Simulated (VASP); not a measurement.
# BN in VASP: notebook

The runs below take BN through single point, with PBE.

All numbers are computed with VASP 6.6.1; they aren't measurements. Logs are shortened: lines on timing, memory, paths and dates and some standing lists are left out, and cuts for length are marked.

## Step 1: The cell of the first run

The cell holds a slab with vacuum, 2 atoms: a = 2.504 Å, b = 2.504 Å, c = 15.000 Å, α = 90.00°, β = 90.00°, γ = 120.00°.

## Step 2: Single point, PBE

Input file INCAR:

```
  PREC = Accurate
  ENCUT = 520
  EDIFF = 1E-6
  ISMEAR = 0
  SIGMA = 0.01
  LREAL = False
  LASPH = True
  NELM = 120
  ALGO = Normal
  ISIF = 2
  LWAVE = False
  LCHARG = False
  GGA = PE
  NBANDS = 11
  GGA_COMPAT = False
  NELMDL = -8
```

Input file KPOINTS:

```
Automatic mesh
0
Gamma
  9 9 1
```

Input file POSCAR:

```
BN
1.0
    2.5040000000      0.0000000000      0.0000000000
   -1.2520000000      2.1685276111      0.0000000000
    0.0000000000      0.0000000000     15.0000000000
B N
1 1
Direct
    0.3333333333      0.6666666667      0.5000000000
    0.6666666667      0.3333333333      0.5000000000
```

Potentials or basis: VASP PAW PBE potentials, release 64 (B, N).

The run is started by

```sh
cat potpaw_PBE.64/B/POTCAR potpaw_PBE.64/N/POTCAR > POTCAR
mpirun -np 1 vasp_std > vasp.out
```

OUTCAR:

```text
PREC = Accurate
   ENCUT = 520
   EDIFF = 1E-6
   ISMEAR = 0
   LREAL = False
   LASPH = True
   NELM = 120
   ISIF = 2
   GGA = PE
   NELMDL = -8

 ion  position               nearest neighbor table
   1  0.333  0.667  0.500-   2 1.45   2 1.45   2 1.45
   2  0.667  0.333  0.500-   1 1.45   1 1.45   1 1.45

  LATTYP: Found a hexagonal cell.
 ALAT       =     2.5040000000
 C/A-ratio  =     5.9904153355

  Lattice vectors:

 A1 = (   2.5040000000,   0.0000000000,   0.0000000000)
 A2 = (  -1.2520000000,   2.1685276111,   0.0000000000)
 A3 = (   0.0000000000,   0.0000000000,  15.0000000000)

Analysis of symmetry for initial positions (statically):
=====================================================================
 Subroutine PRICEL returns:
 Original cell was already a primitive cell.

 Routine SETGRP: Setting up the symmetry group for a
 hexagonal supercell.

 Subroutine GETGRP returns: Found 12 space group operations
 (whereof 12 operations were pure point group operations)
 out of a pool of 24 trial point group operations.

The static configuration has the point symmetry D_3h.

Analysis of symmetry for dynamics (positions and initial velocities):
=====================================================================
 Subroutine PRICEL returns:
 Original cell was already a primitive cell.

 Routine SETGRP: Setting up the symmetry group for a
 hexagonal supercell.

 Subroutine GETGRP returns: Found 12 space group operations
 (whereof 12 operations were pure point group operations)
 out of a pool of 24 trial point group operations.

The dynamic configuration has the point symmetry D_3h.

 Subroutine INISYM returns: Found 12 space group operations
 (whereof 12 operations are pure point group operations),
 and found     1 'primitive' translations

----------------------------------------------------------------------------------------

                                     Primitive cell

  volume of cell :      81.4499

  direct lattice vectors                    reciprocal lattice vectors
     2.504000000  0.000000000  0.000000000     0.399361022  0.230571194  0.000000000
    -1.252000000  2.168527611  0.000000000     0.000000000  0.461142388  0.000000000
     0.000000000  0.000000000 15.000000000     0.000000000  0.000000000  0.066666667

  length of vectors
     2.504000000  2.504000000 15.000000000     0.461142388  0.461142388  0.066666667

  position of ions in fractional coordinates (direct lattice)
     0.333333333  0.666666667  0.500000000
     0.666666667  0.333333333  0.500000000

  ion indices of the primitive-cell ions
   primitive index   ion index
                 1           1
                 2           2

----------------------------------------------------------------------------------------

 KPOINTS: Automatic mesh

Automatic generation of k-mesh.
 Grid dimensions read from file:
 generate k-points for:    9    9    1

 Generating k-lattice:

  Cartesian coordinates                     Fractional coordinates (reciprocal lattice)
     0.044373447  0.025619022  0.000000000     0.111111111  0.000000000  0.000000000
     0.000000000  0.051238043  0.000000000     0.000000000  0.111111111  0.000000000
     0.000000000  0.000000000  0.066666667     0.000000000  0.000000000  1.000000000

  Length of vectors
     0.051238043  0.051238043  0.066666667

  Shift w.r.t. Gamma in fractional coordinates (k-lattice)
     0.000000000  0.000000000  0.000000000

 Subroutine IBZKPT returns following result:
 ===========================================

 Found     12 irreducible k-points:

 Following reciprocal coordinates:
            Coordinates               Weight
  0.000000  0.000000  0.000000      1.000000
  0.111111  0.000000  0.000000      6.000000
  0.222222  0.000000  0.000000      6.000000
  0.333333  0.000000  0.000000      6.000000
  0.444444  0.000000  0.000000      6.000000
  0.111111  0.111111  0.000000      6.000000
  0.222222  0.111111  0.000000     12.000000
  0.333333  0.111111  0.000000     12.000000
  0.444444  0.111111  0.000000      6.000000
  0.222222  0.222222  0.000000      6.000000
  0.333333  0.222222  0.000000     12.000000
  0.333333  0.333333  0.000000      2.000000
   k-points           NKPTS =     12   k-points in BZ     NKDIM =     12   number of bands    NBANDS=     11
   number of dos      NEDOS =    301   number of ions     NIONS =      2
   total plane-waves  NPLWV =  44800
   dimension x,y,z NGX =    20 NGY =   20 NGZ =  112
   dimension x,y,z NGXF=    40 NGYF=   40 NGZF=  224
   ions per type =               1   1
   NGX,Y,Z   is equivalent  to a cutoff of  13.28, 13.28, 12.41 a.u.
   NGXF,Y,Z  is equivalent  to a cutoff of  26.56, 26.56, 24.83 a.u.
 SYSTEM =  unknown system
   PREC   = accura    normal or accurate (medium, high low for compatibility)
   ISTART =      0    job   : 0-new  1-cont  2-samecut
   ICHARG =      2    charge: 1-file 2-atom 10-const
   ISPIN  =      1    spin polarized calculation?
   LNONCOLLINEAR =      F non collinear calculations
   LSORBIT =      F    spin-orbit coupling
   LASPH  =      T    aspherical Exc in radial PAW
   ENCUT  =  520.0 eV  38.22 Ry    6.18 a.u.   4.66  4.66 27.89*2*pi/ulx,y,z
   NELM   =    120;   NELMIN=  2; NELMDL= -8     # of ELM steps
   EDIFF  = 0.1E-05   stopping-criterion for ELM
   LREAL  =      F    real-space projection
   EDIFFG = 0.1E-04   stopping-criterion for IOM
   NSW    =      0    number of steps for IOM
   IBRION =     -1    ionic relax: 0-MD 1-quasi-New 2-CG
   NFREE  =      0    steps in history (QN), initial steepest desc. (CG)
   ISIF   =      2    stress and relaxation
   ISYM   =      2    0-nonsym 1-usesym 2-fastsym
   POTIM  = 0.5000    time-step for ionic-motion
   TEBEG  =    0.0;   TEEND  =   0.0 temperature during run
   PSTRESS=    0.0 pullay stress
   NELECT =       8.0000    total number of electrons
   NUPDOWN=      -1.0000    fix difference up-down
   EMIN   =  10.00;   EMAX   =-10.00  energy-range for DOS
   EFERMI =   0.00;   METHOD = LEGACY
   ISMEAR =     0;   SIGMA  =   0.01  broadening in eV -4-tet -1-fermi 0-gaus
   EFERMI_NEDOS =   21; number of points for ismear=-14 and -15
   IALGO  =     38    algorithm
   IMIX   =      4    mixing-type and parameters
     AMIX     =   0.40;   BMIX     =  1.00
     AMIX_MAG =   1.60;   BMIX_MAG =  1.00
  volume/ion in A,a.u.               =      40.72       274.83
  Fermi-wavevector in a.u.,A,eV,Ry     =   0.755338  1.427382  7.762606  0.570535
  Thomas-Fermi vector in A             =   1.853210
   LORBIT       =      0    0 simple, 1 ext, 2 COOP (PROOUT), +10 PAW based schemes
   GGA     = PE    functional components
   LHFCALC =     F    Hartree Fock is set to
   AEXX    =    0.0000 exact exchange contribution
   IVDW    =     0    specifies the selected vdW correction
   LEPSILON=     F    determine dielectric tensor
   LRPA    =     F    only Hartree local field effects (RPA)
 non-spin polarized calculation
 Gauss-broadening in eV      SIGMA  =   0.01
  energy-cutoff  :      520.00
  volume of cell :       81.45
 maximum number of plane-waves:      2239
 NGX is ok and might be reduce to    20
   NGX =  9   NGY =  9   NGZ = 55

 number of electron       7.9999999 magnetization

 Free energy of the ion-electron system (eV)
  ---------------------------------------------------
  ext. energy  EPLUGINS =         0.00000000
  ---------------------------------------------------
  free energy    TOTEN  =       -17.59913861 eV

  energy without entropy =      -17.59913861  energy(sigma->0) =      -17.59913861

 E-fermi :  -3.8878     XC(G=0):  -2.7941

 val. band max:       -4.0109143136   @ k =   0.3333   0.3333   0.0000
 cond. band min:       0.6632772763   @ k =   0.0000   0.0000   0.0000
 fundamental gap:      4.6741915899
 Fermi energy:        -3.8878204394

 k-point     1 :       0.0000    0.0000    0.0000
  band No.  band energies     occupation
      1     -21.6826      2.00000
      2      -9.2607      2.00000
      3      -5.3522      2.00000
      4      -5.3522      2.00000
      5       0.6633      0.00000
      6       1.6723      0.00000
      7       2.2006      0.00000
      8       4.0394      0.00000
      9       4.6403      0.00000
     10       7.5802      0.00000
     11       7.5802      0.00000

 k-point     2 :       0.1111    0.0000    0.0000
  band No.  band energies     occupation
      1     -21.4458      2.00000
      2      -8.9424      2.00000
      3      -6.3113      2.00000
      4      -5.7926      2.00000
      5       1.0681      0.00000
      6       2.0438      0.00000
      7       2.5978      0.00000
      8       4.3826      0.00000
      9       5.0400      0.00000
     10       7.3985      0.00000
     11       8.6119      0.00000

 k-point     3 :       0.2222    0.0000    0.0000
  band No.  band energies     occupation
      1     -20.7609      2.00000
      2      -8.4974      2.00000
      3      -8.0156      2.00000
      4      -6.7294      2.00000
      5       2.2235      0.00000
      6       3.0923      0.00000
      7       3.7703      0.00000
      8       5.1074      0.00000
      9       6.0557      0.00000
     10       6.6745      0.00000
     11       7.2258      0.00000

 k-point     4 :       0.3333    0.0000    0.0000
  band No.  band energies     occupation
      1     -19.7393      2.00000
      2     -10.8883      2.00000
      3      -7.5951      2.00000
      4      -6.6048      2.00000
      5       3.0446      0.00000
      6       4.0328      0.00000
      7       5.4549      0.00000
      8       5.6435      0.00000
      9       6.6020      0.00000
     10       7.7610      0.00000
     11       8.4459      0.00000

 k-point     5 :       0.4444    0.0000    0.0000
  band No.  band energies     occupation
      1     -18.7692      2.00000
      2     -12.6298      2.00000
      3      -8.0845      2.00000
      4      -5.1881      2.00000
      5       1.1420      0.00000
      6       5.6183      0.00000
      7       7.3017      0.00000
      8       7.9268      0.00000
      9       8.5509      0.00000
     10      10.1453      0.00000
     11      10.2621      0.00000

 k-point     6 :       0.1111    0.1111    0.0000
  band No.  band energies     occupation
      1     -20.9841      2.00000
      2      -8.3189      2.00000
      3      -7.7091      2.00000
      4      -6.6571      2.00000
      5       1.8523      0.00000
      6       2.7623      0.00000
      7       3.3855      0.00000
      8       4.9656      0.00000
      9       5.8146      0.00000
     10       6.9117      0.00000
     11       7.6968      0.00000

 k-point     7 :       0.2222    0.1111    0.0000
  band No.  band energies     occupation
      1     -20.1209      2.00000
      2      -9.7843      2.00000
      3      -7.7804      2.00000
      4      -7.1385      2.00000
      5       3.3716      0.00000
      6       3.6233      0.00000
      7       4.9429      0.00000
      8       5.0322      0.00000
      9       7.1068      0.00000
     10       7.1139      0.00000
     11       8.0502      0.00000

 k-point     8 :       0.3333    0.1111    0.0000
  band No.  band energies     occupation
      1     -19.0664      2.00000
      2     -11.8137      2.00000
      3      -8.5489      2.00000
      4      -5.6424      2.00000
      5       1.9753      0.00000
      6       5.4831      0.00000
      7       6.8217      0.00000
      8       7.0849      0.00000
      9       7.7048      0.00000
     10       9.1105      0.00000
     11       9.8583      0.00000

 k-point     9 :       0.4444    0.1111    0.0000
  band No.  band energies     occupation
      1     -18.4817      2.00000
      2     -12.7597      2.00000
      3      -8.8155      2.00000
      4      -4.7478      2.00000
      5       0.8223      0.00000
      6       6.6709      0.00000
      7       8.7167      0.00000
      8       9.2244      0.00000
      9       9.2536      0.00000
     10      10.0212      0.00000
     11      10.4081      0.00000

 k-point    10 :       0.2222    0.2222    0.0000
  band No.  band energies     occupation
      1     -19.1888      2.00000
      2     -11.0716      2.00000
      3      -9.2671      2.00000
      4      -5.8268      2.00000
      5       2.4778      0.00000
      6       5.2643      0.00000
      7       6.4437      0.00000
      8       6.8943      0.00000
      9       8.7086      0.00000
     10       9.0588      0.00000
     11       9.4973      0.00000

 k-point    11 :       0.3333    0.2222    0.0000
  band No.  band energies     occupation
      1     -18.3466      2.00000
      2     -12.1626      2.00000
      3     -10.1264      2.00000
      4      -4.5545      2.00000
      5       1.0622      0.00000
      6       7.6897      0.00000
      7       8.4819      0.00000
      8       9.3262      0.00000
      9       9.8207      0.00000
     10      10.0943      0.00000
     11      11.0878      0.00000

 k-point    12 :       0.3333    0.3333    0.0000
  band No.  band energies     occupation
      1     -18.0145      2.00000
      2     -11.9237      2.00000
      3     -11.1776      2.00000
      4      -4.0109      2.00000
      5       0.6765      0.00000
      6       8.3623      0.00000
      7       9.3489      0.00000
      8      10.6205      0.00000
      9      11.1432      0.00000
     10      11.9887      0.00000
     11      12.8313      0.00000

------------------------ aborting loop because EDIFF is reached ----------------------------------------

  FORCE on cell =-STRESS in cart. coord.  units (eV):
  Direction    XX          YY          ZZ          XY          YZ          ZX
  --------------------------------------------------------------------------------------
  -------------------------------------------------------------------------------------
  Total        0.4102726      0.4102726     -0.0179933      0.0000000      0.0000000      0.0000000
  in kB        8.0703532      8.0703532     -0.3539406      0.0000000      0.0000000      0.0000000
  external PRESSURE =       5.2622553 kB  Pullay stress =       0.0000000 kB

 VOLUME and BASIS-vectors are now :
 -----------------------------------------------------------------------------
  energy-cutoff  :      520.00
  volume of cell :       81.45
      direct lattice vectors                 reciprocal lattice vectors
     2.504000000  0.000000000  0.000000000     0.399361022  0.230571194  0.000000000
    -1.252000000  2.168527611  0.000000000     0.000000000  0.461142388  0.000000000
     0.000000000  0.000000000 15.000000000     0.000000000  0.000000000  0.066666667

 POSITION                                       TOTAL-FORCE (eV/Angst)
 -----------------------------------------------------------------------------------
     -0.00000      1.44569      7.50000        -0.000000     -0.000000      0.000000
      1.25200      0.72284      7.50000         0.000000      0.000000      0.000000
 -----------------------------------------------------------------------------------
    total drift:                               -0.000000      0.000000      0.000000

  FREE ENERGIE OF THE ION-ELECTRON SYSTEM (eV)
  ---------------------------------------------------
  free  energy   TOTEN  =       -17.5991386087 eV

  energy  without entropy=      -17.5991386087  energy(sigma->0) =      -17.59913861
```

Wall time 32 s (1 thread of AMD EPYC 7R13, shared host); peak memory 0.15 GiB.

What came out:

* Free energy: -17.5991 eV
* Band gap on the k mesh: 4.67 eV, indirect (least direct gap 4.69 eV)

[end of part 1 of 2]
